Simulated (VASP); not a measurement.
# SnO (Pm) in VASP: a series of runs

Runs on SnO. Level: PBEsol+D3(BJ). Tasks: single point.

Everything below comes from runs of VASP 6.6.1. Logs are shortened: lines on timing, memory, paths and dates and some standing lists are left out, and cuts for length are marked.

## Step 1: The cell of the first run

The structure is monoclinic, space group Pm (No. 6). Conventional cell: a = 4.222 Å, b = 3.355 Å, c = 5.674 Å, α = 90.00°, β = 90.00°, γ = 90.00°. Sn (site symmetry m) has 3 O at 2.16 to 2.47 Å within 2.9 Å. Within 2.5 Å of Sn (site symmetry m) lie 3 O at 1.90 to 2.15 Å. O (site symmetry m) has 3 Sn at 1.90 to 2.47 Å and 2 O at 2.57 Å within 2.6 Å. O (site symmetry m) has 3 Sn at 2.15 to 2.16 Å and 2 O at 2.57 Å within 2.8 Å.

## Step 2: Single point, PBEsol+D3(BJ) (atom 3 (O) moved by (+0.000, +0.600) A along [1 1 0] and z)

The input, INCAR:

```
PREC = Accurate
ENCUT = 600
EDIFF = 1E-6
ISMEAR = 0
SIGMA = 0.05
LREAL = False
LASPH = True
NELM = 120
ALGO = Normal
ISIF = 2
LWAVE = False
LCHARG = True
GGA = PS
IVDW = 12
LELF = True
LVHAR = True
NBANDS = 28
GGA_COMPAT = False
```

The input, KPOINTS:

```
Automatic mesh
0
Gamma
  8 6 6
```

The input, POSCAR:

```
SnO
1.0
    3.3550050000      0.0000000000      0.0000000000
    0.0000000000      5.6741040000      0.0000000000
    0.0000000000      0.0000000000      4.2219700000
Sn O
2 2
Direct
    0.0000000000      0.2319090000      0.5131440000
    0.5000000000      0.7680910000      0.0131440000
    0.0000000000      0.8912500000      0.8789707526
    0.5000000000      0.1087500000      0.2368570000
```

Potentials or basis: VASP PAW PBE potentials, release 64 (Sn_d, O).

The run is started by

```console
$ cat potpaw_PBE.64/Sn_d/POTCAR potpaw_PBE.64/O/POTCAR > POTCAR
$ mpirun -np 1 vasp_std > vasp.out
```

OUTCAR:

```text
PREC = Accurate
   ENCUT = 600
   EDIFF = 1E-6
   ISMEAR = 0
   LREAL = False
   LASPH = True
   NELM = 120
   ISIF = 2
   GGA = PS
   IVDW = 12
 IVDW          = 12

 ion  position               nearest neighbor table
   1  0.000  0.232  0.513-   4 2.16   4 2.16   3 2.47
   2  0.500  0.768  0.013-   3 1.90   3 1.90   4 2.15
   3  0.000  0.891  0.879-   2 1.90   2 1.90   1 2.47
   4  0.500  0.109  0.237-   2 2.15   1 2.16   1 2.16

  LATTYP: Found a simple orthorhombic cell.
 ALAT       =     3.3550050000
 B/A-ratio  =     1.2584094510
 C/A-ratio  =     1.6912356315

  Lattice vectors:

 A1 = (  -3.3550050000,   0.0000000000,   0.0000000000)
 A2 = (   0.0000000000,   0.0000000000,   4.2219700000)
 A3 = (   0.0000000000,   5.6741040000,   0.0000000000)

Analysis of symmetry for initial positions (statically):
=====================================================================
 Subroutine PRICEL returns:
 Original cell was already a primitive cell.

 Routine SETGRP: Setting up the symmetry group for a
 simple orthorhombic supercell.

 Subroutine GETGRP returns: Found  2 space group operations
 (whereof  2 operations were pure point group operations)
 out of a pool of  8 trial point group operations.

The static configuration has the point symmetry C_1h.

Analysis of symmetry for dynamics (positions and initial velocities):
=====================================================================
 Subroutine PRICEL returns:
 Original cell was already a primitive cell.

 Routine SETGRP: Setting up the symmetry group for a
 simple orthorhombic supercell.

 Subroutine GETGRP returns: Found  2 space group operations
 (whereof  2 operations were pure point group operations)
 out of a pool of  8 trial point group operations.

The dynamic configuration has the point symmetry C_1h.

 Subroutine INISYM returns: Found  2 space group operations
 (whereof  2 operations are pure point group operations),
 and found     1 'primitive' translations

----------------------------------------------------------------------------------------

                                     Primitive cell

  volume of cell :      80.3722

  direct lattice vectors                    reciprocal lattice vectors
     3.355005000  0.000000000  0.000000000     0.298062149  0.000000000  0.000000000
     0.000000000  5.674104000  0.000000000     0.000000000  0.176239279  0.000000000
     0.000000000  0.000000000  4.221970000     0.000000000  0.000000000  0.236856254

  length of vectors
     3.355005000  5.674104000  4.221970000     0.298062149  0.176239279  0.236856254

[... 87 lines left out ...]
   NSW    =      0    number of steps for IOM
   IBRION =     -1    ionic relax: 0-MD 1-quasi-New 2-CG
   NFREE  =      0    steps in history (QN), initial steepest desc. (CG)
   ISIF   =      2    stress and relaxation
   ISYM   =      2    0-nonsym 1-usesym 2-fastsym
   POTIM  = 0.5000    time-step for ionic-motion
   TEBEG  =    0.0;   TEEND  =   0.0 temperature during run
   PSTRESS=    0.0 pullay stress
   NELECT =      40.0000    total number of electrons
   NUPDOWN=      -1.0000    fix difference up-down
   EMIN   =  10.00;   EMAX   =-10.00  energy-range for DOS
   EFERMI =   0.00;   METHOD = LEGACY
   ISMEAR =     0;   SIGMA  =   0.05  broadening in eV -4-tet -1-fermi 0-gaus
   EFERMI_NEDOS =   21; number of points for ismear=-14 and -15
   IALGO  =     38    algorithm
   IMIX   =      4    mixing-type and parameters
     AMIX     =   0.40;   BMIX     =  1.00
     AMIX_MAG =   1.60;   BMIX_MAG =  1.00
  volume/ion in A,a.u.               =      20.09       135.59
  Fermi-wavevector in a.u.,A,eV,Ry     =   1.297357  2.451650 22.900458  1.683136
  Thomas-Fermi vector in A             =   2.428755
   LORBIT       =      0    0 simple, 1 ext, 2 COOP (PROOUT), +10 PAW based schemes
   GGA     = PS    functional components
   LHFCALC =     F    Hartree Fock is set to
   AEXX    =    0.0000 exact exchange contribution
   IVDW    =    12    specifies the selected vdW correction
   LEPSILON=     F    determine dielectric tensor
   LRPA    =     F    only Hartree local field effects (RPA)
 non-spin polarized calculation
 Gauss-broadening in eV      SIGMA  =   0.05
  energy-cutoff  :      600.00
  volume of cell :       80.37
 maximum number of plane-waves:      2719
   NGX = 13   NGY = 23   NGZ = 17

 number of electron      40.0000002 magnetization

 Free energy of the ion-electron system (eV)
  ---------------------------------------------------
  ext. energy  EPLUGINS =         0.00000000
  ---------------------------------------------------
  free energy    TOTEN  =       -22.55177585 eV

  energy without entropy =      -22.55177585  energy(sigma->0) =      -22.55177585

 E-fermi :   5.4983     XC(G=0):  -9.7211

 val. band max:        5.2582242142   @ k =   0.0000   0.0000   0.0000
 cond. band min:       6.2893988592   @ k =   0.5000   0.0000   0.5000
 fundamental gap:      1.0311746450
 Fermi energy:         5.4983482539

 k-point     1 :       0.0000    0.0000    0.0000
  band No.  band energies     occupation
      1     -16.9188      2.00000
      2     -16.3389      2.00000
      3     -16.0963      2.00000
      4     -16.0843      2.00000
      5     -16.0644      2.00000
      6     -16.0435      2.00000
[... 733 lines left out ...]
     27      13.3500      0.00000
     28      14.4097      0.00000

 [... further k-points ...]

------------------------ aborting loop because EDIFF is reached ----------------------------------------

 Edisp (eV)   -0.74986

 E8    (eV) :    -0.4960

  FORCE on cell =-STRESS in cart. coord.  units (eV):
  Direction    XX          YY          ZZ          XY          YZ          ZX
  --------------------------------------------------------------------------------------
  -------------------------------------------------------------------------------------
  Total       7.67023     0.72898    -0.62795     0.00000    -0.47613     0.00000
  in kB     152.90206    14.53181   -12.51780     0.00000    -9.49150     0.00000
  external pressure =       51.64 kB  Pullay stress =        0.00 kB

 VOLUME and BASIS-vectors are now :
 -----------------------------------------------------------------------------
  energy-cutoff  :      600.00
  volume of cell :       80.37
      direct lattice vectors                 reciprocal lattice vectors
     3.355005000  0.000000000  0.000000000     0.298062149  0.000000000  0.000000000
     0.000000000  5.674104000  0.000000000     0.000000000  0.176239279  0.000000000
     0.000000000  0.000000000  4.221970000     0.000000000  0.000000000  0.236856254

 POSITION                                       TOTAL-FORCE (eV/Angst)
 -----------------------------------------------------------------------------------
      0.00000      1.31588      2.16648         0.000000      0.009242     -0.029801
      1.67750      4.35823      0.05549         0.000000     -2.903494      2.842459
      0.00000      5.05705      3.71099         0.000000      2.923434     -3.951916
      1.67750      0.61706      1.00000         0.000000     -0.029182      1.139258
 -----------------------------------------------------------------------------------
    total drift:                                0.000000      0.000062     -0.000265

  FREE ENERGIE OF THE ION-ELECTRON SYSTEM (eV)
  ---------------------------------------------------
  free  energy   TOTEN  =       -23.3016341946 eV

  energy  without entropy=      -23.3016341946  energy(sigma->0) =      -23.30163419
```

OSZICAR:

```text
N       E                     dE             d eps       ncg     rms          rms(c)
DAV:   1     0.451498994001E+03    0.45150E+03   -0.21842E+04  5784   0.228E+03
DAV:   2     0.464140881033E+02   -0.40508E+03   -0.38889E+03  5744   0.578E+02
DAV:   3    -0.227689560415E+02   -0.69183E+02   -0.67928E+02  6364   0.194E+02
DAV:   4    -0.264440855870E+02   -0.36751E+01   -0.36551E+01  6536   0.481E+01
DAV:   5    -0.265334818438E+02   -0.89396E-01   -0.89383E-01  6240   0.801E+00    0.121E+01
DAV:   6    -0.226814694539E+02    0.38520E+01   -0.18872E+01  8956   0.504E+01    0.558E+00
DAV:   7    -0.226037353906E+02    0.77734E-01   -0.24006E+00  6668   0.996E+00    0.269E+00
DAV:   8    -0.225617357177E+02    0.42000E-01   -0.30378E-01  7432   0.414E+00    0.972E-01
DAV:   9    -0.225509659537E+02    0.10770E-01   -0.42831E-02  8216   0.215E+00    0.254E-01
DAV:  10    -0.225515931901E+02   -0.62724E-03   -0.71420E-03  6280   0.667E-01    0.152E-01
DAV:  11    -0.225518069688E+02   -0.21378E-03   -0.97910E-04  7808   0.336E-01    0.513E-02
DAV:  12    -0.225517701739E+02    0.36795E-04   -0.31000E-04  7996   0.172E-01    0.164E-02
DAV:  13    -0.225517763592E+02   -0.61853E-05   -0.87851E-05  6356   0.688E-02    0.103E-02
DAV:  14    -0.225517760414E+02    0.31779E-06   -0.13029E-05  7340   0.392E-02    0.360E-03
DAV:  15    -0.225517758513E+02    0.19017E-06   -0.18283E-06  4048   0.131E-02
   1 F= -.23301634E+02 E0= -.23301634E+02  d E =-.943001E-14
```

Run time: 4 min. Hardware: 1 thread of Oxide Virtual Turin-like, shared host; peak memory 0.35 GiB.

Results:

| Item | Value |
| --- | --- |
| Free energy | -23.3016 eV |
| Pressure | 5.2 GPa |
| Largest force | 4.916 eV/Å |
| Band gap on the k mesh | 1.03 eV (least direct gap 1.80 eV) |
| Dispersion energy per atom | -0.187 eV |

Forces in eV/Å, atoms in the order of the input:
```
Sn   0.000  0.009 -0.030
Sn   0.000 -2.903  2.842
O    0.000  2.923 -3.952
O    0.000 -0.029  1.139
```

Levels at points of the mesh, in eV from the valence-band top:
```csv
k point,band 18,band 19,band 20,band 21,band 22,band 23
"(0.00, 0.00, 0.00)",-3.47,-3.22,0.00,1.98,2.47,4.65
"(0.50, 0.00, 0.00)",-3.25,-1.59,-1.22,1.86,3.30,3.84
"(0.00, 0.50, 0.00)",-3.49,-2.61,-1.63,3.10,3.37,3.55
"(0.50, 0.50, 0.00)",-3.32,-1.64,-1.15,1.59,1.75,4.85
"(0.00, 0.00, 0.50)",-3.57,-2.06,-1.68,1.13,2.38,3.67
"(0.50, 0.00, 0.50)",-3.45,-1.75,-0.80,1.03,1.73,3.84
"(0.00, 0.50, 0.50)",-3.25,-2.31,-1.03,1.31,1.44,4.13
"(0.50, 0.50, 0.50)",-3.74,-1.32,-0.29,1.71,2.34,2.73
```

Caveat: the cell differs from its parent crystal (atom 3 (O) moved by (+0.000, +0.600) A along [1 1 0] and z); the stress differs along the axes, from -1 to 15 GPa; the PAW data sets were made with another functional, which shifts forces and pressure a little; spin-orbit coupling is left out, which moves the levels of the heavy elements.

## Step 3: Single point, PBEsol+D3(BJ) (atom 3 (O) moved by (+0.000, -0.300) A along [1 1 0] and z)

The input, INCAR:

```
SYSTEM = SnO
ALGO = Normal
EDIFF = 1E-6
ENCUT = 600
GGA = PS
GGA_COMPAT = .FALSE.
ISIF = 2
ISMEAR = 0
IVDW = 12
LASPH = .TRUE.
LCHARG = .TRUE.
LELF = .TRUE.
LREAL = .FALSE.
LVHAR = .TRUE.
LWAVE = .FALSE.
NBANDS = 28
NELM = 120
PREC = Accurate
SIGMA = 0.05
```

The input, KPOINTS:

```
k-points
0
G
  8 6 6
  0 0 0
```

Changes to POSCAR since step 2:

```diff
@@ -10,3 +10,3 @@
     0.5000000000      0.7680910000      0.0131440000
-    0.0000000000      0.8912500000      0.8789707526
+    0.0000000000      0.8912500000      0.6658001237
     0.5000000000      0.1087500000      0.2368570000
```

Potentials or basis: VASP PAW PBE potentials, release 64 (Sn_d, O).

The run is started by

```console
$ cat potpaw_PBE.64/Sn_d/POTCAR potpaw_PBE.64/O/POTCAR > POTCAR
$ mpirun -np 1 vasp_std > vasp.out
```

Wall time 5.5 min (1 thread of Oxide Virtual Turin-like, shared host); peak memory 0.34 GiB.

It converged, with:

```
Free energy                : -24.2346 eV
Pressure                   : -5.6 GPa
Largest force              : 2.155 eV/Å
Band gap on the k mesh     : 1.19 eV (least direct gap 1.63 eV)
Dispersion energy per atom : -0.187 eV
```

Forces on the atoms (eV/Å):
```
Sn   0.000  0.066 -0.437
Sn   0.000  0.907 -0.956
O    0.000 -1.071  1.870
O    0.000  0.098 -0.476
```

Stress tensor (GPa, compression positive):
```
-6.44  0.00  0.00
 0.00 -2.92 -1.51
 0.00 -1.51 -7.51
```

Levels at points of the mesh, in eV from the valence-band top:
```csv
k point,band 16,band 17,band 18,band 19,band 20,band 21,band 22,band 23,band 24,band 25
"(0.00, 0.00, 0.00)",-3.39,-3.31,-1.91,-1.79,0.00,3.10,3.26,5.84,6.39,7.52
"(0.50, 0.00, 0.00)",-3.83,-2.41,-2.27,-1.13,-0.96,1.72,2.82,5.38,5.66,5.83
"(0.00, 0.50, 0.00)",-3.60,-3.36,-1.93,-1.47,-1.14,3.51,3.98,4.85,5.60,6.75
"(0.50, 0.50, 0.00)",-3.62,-2.51,-2.19,-0.90,-0.70,1.60,1.86,5.68,6.12,6.97
"(0.00, 0.00, 0.50)",-3.02,-2.98,-2.19,-1.57,-1.41,2.58,3.13,4.97,5.97,7.28
"(0.50, 0.00, 0.50)",-3.43,-3.18,-2.85,-1.12,-0.79,1.92,2.39,4.28,4.65,6.20
"(0.00, 0.50, 0.50)",-2.77,-2.41,-2.18,-1.63,-1.16,2.03,2.09,5.90,6.75,7.21
"(0.50, 0.50, 0.50)",-3.58,-3.34,-3.16,-0.47,-0.08,1.87,2.57,4.21,4.51,5.54
```

Caveat: the cell differs from its parent crystal (atom 3 (O) moved by (+0.000, -0.300) A along [1 1 0] and z); the cell stands under tension; the PAW data sets were made with another functional, which shifts forces and pressure a little; spin-orbit coupling is left out, which moves the levels of the heavy elements.
